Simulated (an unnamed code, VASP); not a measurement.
SrO: VASP beside the unnamed code

```
Sr O
1.0
     0.00000    2.53234    2.53234
     2.53234    0.00000    2.53234
     2.53234    2.53234    0.00000
Sr O
1 1
Direct
  0.00000 0.00000 0.00000
  0.50000 0.50000 0.50000
```

Alike in both runs: functional LDA; k mesh 8 × 8 × 8; no spin polarisation.

The unnamed code relaxed the structure, and its values are those at the end. VASP's run is a single point on that final structure, the one shown.

|  | VASP | unnamed code |
| --- | --- | --- |
| version | VASP 6.6.1 | unnamed code |
| potentials or method | VASP PAW LDA potentials, release 64 (Sr_sv, O), cutoff 520 eV | scalar-relativistic, plane waves, PAW |
| occupations | gaussian, width 0.01 eV | fixed |
| valence electrons in the cell | 16 | 16 |

|  | VASP | unnamed code | unnamed code less VASP |
| --- | --- | --- | --- |
| gap on the k mesh at the Fermi level (eV) | 3.06 | 3.12 | +0.064 |
| least direct gap on the mesh (eV) | 3.11 | 3.16 | +0.054 |
| pressure (GPa) | 0.8 | 0.0 | -0.82 |

LDA's correlation is that of Perdew and Zunger in VASP and of Perdew and Wang (1992) in the unnamed code.

Time and hardware:

|  | VASP | unnamed code |
| --- | --- | --- |
| wall time | not given | 0.38 s |
| run on | 1 core | 4 threads |
| processor | Intel Xeon Platinum 8488C (Sapphire Rapids) | AMD EPYC 9R45 (Zen 5) |
| launch command | `mpirun -np 1 vasp_std > vasp.out` | `dft run input.yaml --threads 4 --pin off --max-ram 10240MiB --backend cpu --events-out ev --progress --plain --runs-dir out` |

Each time is that of a single run on a host shared with other jobs, which can slow it. The unnamed code's time covers its whole relaxation, of 2 steps. The unnamed code was a development build.
